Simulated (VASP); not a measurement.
Write the native input for VASP 6.6.1 that does the following.

| Quantity | Value |
| --- | --- |
| Task | single point |
| Functional | PBEsol |
| Potentials or basis | VASP PAW PBE potentials, release 64 (Cd, S) |
| Cutoff | 400 eV |
| k mesh | 6 × 4 × 6 |
| Occupations | fermi-dirac, width 0.05 eV |
| Spin | no spin polarisation |
| Dipole correction | no |
| Further INCAR settings | ALGO = Normal; EDIFF = 1e-06; NBANDS = 26 |

The structure of CdS lies in POSCAR:

```
CdS
1.0
    2.9390050000     -2.9390050000      0.0000000000
    0.0000000000      0.0000000000      5.8780100000
   -2.8856898246     -2.8856898246      0.0000000000
Cd S
2 2
Direct
    0.0000000000      0.9980330000      0.0000000000
    0.5000000000      0.4980330000      0.5000000000
    0.0000000000      0.2519670000      0.5000000000
    0.5000000000      0.7519670000      0.0000000000
```

The input as run:

INCAR

```
SYSTEM = CdS
PREC = Accurate ; ENCUT = 400
EDIFF = 1E-6 ; ISMEAR = -1
SIGMA = 0.05 ; LREAL = .FALSE.
LASPH = .TRUE. ; NELM = 120
ALGO = Normal ; ISIF = 2
LWAVE = .FALSE. ; LCHARG = .TRUE.
GGA = PS ; LELF = .TRUE.
LVHAR = .TRUE. ; NBANDS = 26
GGA_COMPAT = .FALSE.
```

KPOINTS

```
regular mesh
0
G
  6 4 6
  0 0 0
```

Potentials or basis: VASP PAW PBE potentials, release 64 (Cd, S).

Run with:

```console
$ cat potpaw_PBE.64/Cd/POTCAR potpaw_PBE.64/S/POTCAR > POTCAR
$ mpirun -np 1 vasp_std > vasp.out
```

It gave:

- Pressure: -0.6 GPa
- Band gap on the k mesh: 0.95 eV

Caveat: the PAW data sets were made with another functional, which shifts forces and pressure a little.

Run time: 47 s on 1 thread of Intel(R) Xeon(R) Processor (Emerald Rapids) (shared host), peak memory 0.22 GiB.
